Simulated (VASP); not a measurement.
# BOsF6 (R-3) in VASP: single point with r2SCAN

Aim: the single point of BOsF6 with r2SCAN.

Everything below comes from runs of VASP 6.6.1. Logs are shortened: lines on timing, memory, paths and dates and some standing lists are left out, and cuts for length are marked.

### Step 1. The cell of the first run

The structure is trigonal, space group R-3 (No. 148). Conventional cell: a = 4.601 Å, b = 4.601 Å, c = 12.501 Å, α = 90.00°, β = 90.00°, γ = 120.00°. F (site symmetry 1) has 1 B at 1.61 Å and 1 Os at 2.03 Å within 2.1 Å. Within 2.7 Å of Os (site symmetry -3) lie 6 F at 2.03 Å. Within 2.1 Å of B (site symmetry -3) lie 6 F at 1.61 Å.

### Step 2. Single point, r2SCAN

POSCAR

```
BOsF6
1.0
    4.6005504546      0.0000000000      0.0000000000
   -2.3002752273      3.9841935651     -0.0000001501
   -2.3002752273      1.3280646787      4.1671458999
F Os B
6 1 1
Direct
    0.3632128857      0.9302697535      0.2213236249
    0.0697302465      0.2116195073      0.2213236249
    0.7883804927      0.6367871143      0.2213236249
    0.6367871143      0.0697302465      0.7786763751
    0.9302697535      0.7883804927      0.7786763751
    0.2116195073      0.3632128857      0.7786763751
    0.5000000000      0.5000000000      0.5000000000
    0.0000000000      0.0000000000      0.0000000000
```

INCAR.step1

```
  PREC = Accurate
  ENCUT = 770
  ISMEAR = 1
  SIGMA = 0.0329
  LREAL = False
  LASPH = True
  NELM = 120
  NBANDS = 40
  GGA = PE
  ALGO = Normal
  EDIFF = 1E-5
  LWAVE = True
  LCHARG = False
  GGA_COMPAT = False
```

INCAR.step2

```
  PREC = Accurate
  ENCUT = 770
  EDIFF = 1E-6
  ISMEAR = 1
  SIGMA = 0.0329
  LREAL = False
  LASPH = True
  NELM = 120
  ALGO = Normal
  ISIF = 2
  LWAVE = False
  LCHARG = False
  METAGGA = R2SCAN
  LMIXTAU = True
  NBANDS = 40
  ISTART = 1
  GGA_COMPAT = False
```

KPOINTS

```
regular mesh
0
Gamma
  5 5 5
```

Potentials or basis: VASP PAW PBE potentials, release 64 (F, Os_sv_GW, B).

The run is started by

```
$ cat potpaw_PBE.64/F/POTCAR potpaw_PBE.64/Os_sv_GW/POTCAR potpaw_PBE.64/B/POTCAR > POTCAR
$ cp INCAR.step1 INCAR
$ mpirun -np 1 vasp_std > vasp.out
$ cp INCAR.step2 INCAR
$ mpirun -np 1 vasp_std > vasp.out
```

OUTCAR:

```text
PREC = Accurate
   ENCUT = 770
   EDIFF = 1E-6
   ISMEAR = 1
   LREAL = False
   LASPH = True
   NELM = 120
   ISIF = 2
   METAGGA = R2SCAN
   ISTART = 1

 ion  position               nearest neighbor table
   1  0.363  0.930  0.221-   8 1.61   7 2.03
   2  0.070  0.212  0.221-   8 1.61   7 2.03
   3  0.788  0.637  0.221-   8 1.61   7 2.03
   4  0.637  0.070  0.779-   8 1.61   7 2.03
   5  0.930  0.788  0.779-   8 1.61   7 2.03
   6  0.212  0.363  0.779-   8 1.61   7 2.03
   7  0.500  0.500  0.500-   3 2.03   6 2.03   4 2.03   1 2.03   5 2.03   2 2.03
   8  0.000  0.000  0.000-   1 1.61   4 1.61   3 1.61   6 1.61   5 1.61   2 1.61

  LATTYP: Found a trigonal (rhomboedric) cell.
 ALAT       =     4.9416724763
 COS(alpha) =     0.5666471226

  Lattice vectors:

 A1 = (   0.0000000000,  -2.6561288864,   4.1671460500)
 A2 = (   2.3002752273,   1.3280646787,   4.1671458999)
 A3 = (  -2.3002752273,   1.3280646787,   4.1671458999)

Analysis of symmetry for initial positions (statically):
=====================================================================
 Subroutine PRICEL returns:
 Original cell was already a primitive cell.

 Routine SETGRP: Setting up the symmetry group for a
 trigonal (rhombohedral) supercell.

 Subroutine GETGRP returns: Found  6 space group operations
 (whereof  6 operations were pure point group operations)
 out of a pool of 12 trial point group operations.

The static configuration has the point symmetry S_6 .

Analysis of symmetry for dynamics (positions and initial velocities):
=====================================================================
 Subroutine PRICEL returns:
 Original cell was already a primitive cell.

 Routine SETGRP: Setting up the symmetry group for a
 trigonal (rhombohedral) supercell.

 Subroutine GETGRP returns: Found  6 space group operations
 (whereof  6 operations were pure point group operations)
 out of a pool of 12 trial point group operations.

The dynamic configuration has the point symmetry S_6 .

 Subroutine INISYM returns: Found  6 space group operations
 (whereof  6 operations are pure point group operations),
 and found     1 'primitive' translations

----------------------------------------------------------------------------------------
[... 105 lines left out ...]
   EDIFFG = 0.1E-04   stopping-criterion for IOM
   NSW    =      0    number of steps for IOM
   IBRION =     -1    ionic relax: 0-MD 1-quasi-New 2-CG
   NFREE  =      0    steps in history (QN), initial steepest desc. (CG)
   ISIF   =      2    stress and relaxation
   ISYM   =      2    0-nonsym 1-usesym 2-fastsym
   POTIM  = 0.5000    time-step for ionic-motion
   TEBEG  =    0.0;   TEEND  =   0.0 temperature during run
   PSTRESS=    0.0 pullay stress
   NELECT =      61.0000    total number of electrons
   NUPDOWN=      -1.0000    fix difference up-down
   EMIN   =  10.00;   EMAX   =-10.00  energy-range for DOS
   EFERMI =   0.00;   METHOD = LEGACY
   ISMEAR =     1;   SIGMA  =   0.03  broadening in eV -4-tet -1-fermi 0-gaus
   EFERMI_NEDOS =   21; number of points for ismear=-14 and -15
   IALGO  =     38    algorithm
   IMIX   =      4    mixing-type and parameters
     AMIX     =   0.40;   BMIX     =  1.00
     AMIX_MAG =   1.60;   BMIX_MAG =  1.00
  volume/ion in A,a.u.               =       9.55        64.43
  Fermi-wavevector in a.u.,A,eV,Ry     =   1.518874  2.870256 31.388351  2.306979
  Thomas-Fermi vector in A             =   2.627936
   LORBIT       =      0    0 simple, 1 ext, 2 COOP (PROOUT), +10 PAW based schemes
   METAGGA = R2SCAN    functional components
   LHFCALC =     F    Hartree Fock is set to
   AEXX    =    0.0000 exact exchange contribution
   IVDW    =     0    specifies the selected vdW correction
   LEPSILON=     F    determine dielectric tensor
   LRPA    =     F    only Hartree local field effects (RPA)
 non-spin polarized calculation
 Methfessel and Paxton  Order N= 1 SIGMA  =   0.03
  energy-cutoff  :      770.00
  volume of cell :       76.38
 maximum number of plane-waves:      3733
 NGX is ok and might be reduce to    42

 number of electron      61.0000000 magnetization

 Free energy of the ion-electron system (eV)
  ---------------------------------------------------
  ext. energy  EPLUGINS =         0.00000000
  ---------------------------------------------------
  free energy    TOTEN  =       -94.31204823 eV

  energy without entropy =      -94.31201455  energy(sigma->0) =      -94.31203700

 E-fermi :   3.7747     XC(G=0): -11.8175

 val. band max:        3.7666460563   @ k =   0.0000   0.0000   0.4000
 cond. band min:       3.7766833933   @ k =   0.0000   0.0000   0.0000
 fundamental gap:      0.0100373370
 Fermi energy:         3.7747134230

 k-point     1 :       0.0000    0.0000    0.0000
  band No.  band energies     occupation
      1     -84.4159      2.00000
      2     -43.2801      2.00000
      3     -43.1491      2.00000
      4     -43.1491      2.00000
      5     -23.9988      2.00000
      6     -22.1965      2.00000
[... 978 lines left out ...]
     39      15.4423      0.00000
     40      16.2103      0.00000

------------------------ aborting loop because EDIFF is reached ----------------------------------------

  FORCE on cell =-STRESS in cart. coord.  units (eV):
  Direction    XX          YY          ZZ          XY          YZ          ZX
  --------------------------------------------------------------------------------------
  -------------------------------------------------------------------------------------
  Total        0.0323002      0.0323002      0.2059055     -0.0002087      0.0000000     -0.0000000
  in kB        0.6775272      0.6775272      4.3190626     -0.0043768      0.0000001     -0.0000000
  external PRESSURE =       1.8913724 kB  Pullay stress =       0.0000000 kB

 VOLUME and BASIS-vectors are now :
 -----------------------------------------------------------------------------
  energy-cutoff  :      770.00
  volume of cell :       76.38
      direct lattice vectors                 reciprocal lattice vectors
     4.600550455  0.000000000  0.000000000     0.217365294  0.125495914  0.079990794
    -2.300275227  3.984193565 -0.000000150     0.000000000  0.250991818 -0.079990808
    -2.300275227  1.328064679  4.167145900     0.000000000  0.000000009  0.239972396

 POSITION                                       TOTAL-FORCE (eV/Angst)
 -----------------------------------------------------------------------------------
     -0.97800      4.00031      0.92229         0.013305      0.007780      0.008178
     -0.67509      1.13707      0.92229        -0.013390      0.007633      0.008178
      1.65309      2.83102      0.92229         0.000085     -0.015413      0.008178
      0.97800      1.31195      3.24486        -0.013305     -0.007780     -0.008178
      0.67509      4.17519      3.24486         0.013390     -0.007633     -0.008178
     -1.65309      2.48124      3.24486        -0.000085      0.015413     -0.008178
      0.00000      2.65613      2.08357         0.000000      0.000000      0.000000
      0.00000      0.00000      0.00000         0.000000      0.000000      0.000000
 -----------------------------------------------------------------------------------
    total drift:                                0.000000     -0.000000     -0.000000

  FREE ENERGIE OF THE ION-ELECTRON SYSTEM (eV)
  ---------------------------------------------------
  free  energy   TOTEN  =       -94.3120482285 eV

  energy  without entropy=      -94.3120145496  energy(sigma->0) =      -94.31203700
```

OUTCAR.step1:

```text
PREC = Accurate
   ENCUT = 770
   ISMEAR = 1
   LREAL = False
   LASPH = True
[... 1230 lines left out ...]
      0.67509      4.17519      3.24486         0.167565     -0.080055     -0.054283
     -1.65309      2.48124      3.24486        -0.014453      0.185143     -0.054283
      0.00000      2.65613      2.08357         0.000000     -0.000000      0.000000
      0.00000      0.00000      0.00000         0.000000     -0.000000      0.000000
 -----------------------------------------------------------------------------------
    total drift:                                0.000000     -0.000000     -0.000000

  FREE ENERGIE OF THE ION-ELECTRON SYSTEM (eV)
  ---------------------------------------------------
  free  energy   TOTEN  =       -42.2087465939 eV

  energy  without entropy=      -42.2085727879  energy(sigma->0) =      -42.20868866
```

Run time: 6.6 min. Hardware: 1 thread of Intel Xeon Platinum 8488C (Sapphire Rapids), shared host; peak memory 0.37 GiB.

Results:

| Item | Value |
| --- | --- |
| Free energy | -94.3120 eV |
| Pressure | 0.2 GPa |
| Largest force | 0.017 eV/Å |
| Band gap on the k mesh | zero (an odd number of electrons rules out a gap without spin polarisation) |

Forces in eV/Å, atoms in the order of the input:
```
F    0.013  0.008  0.008
F   -0.013  0.008  0.008
F    0.000 -0.015  0.008
F   -0.013 -0.008 -0.008
F    0.013 -0.008 -0.008
F    0.000  0.015 -0.008
Os   0.000  0.000  0.000
B    0.000  0.000  0.000
```

Levels at points of the mesh, in eV from the Fermi level:
| k point | band 27 | band 28 | band 29 | band 30 | band 31 | band 32 | band 33 | band 34 |
| --- | --- | --- | --- | --- | --- | --- | --- | --- |
| (0.00, 0.00, 0.00) | -4.30 | -4.30 | 0.00 | 0.05 | 0.05 | 3.55 | 3.55 | 4.44 |

Caveat: the PAW data sets were made with another functional, which shifts forces and pressure a little; spin-orbit coupling is left out, which moves the levels of the heavy elements; an odd number of electrons without spin polarisation forces a metal; a magnetic or distorted state may lie lower.
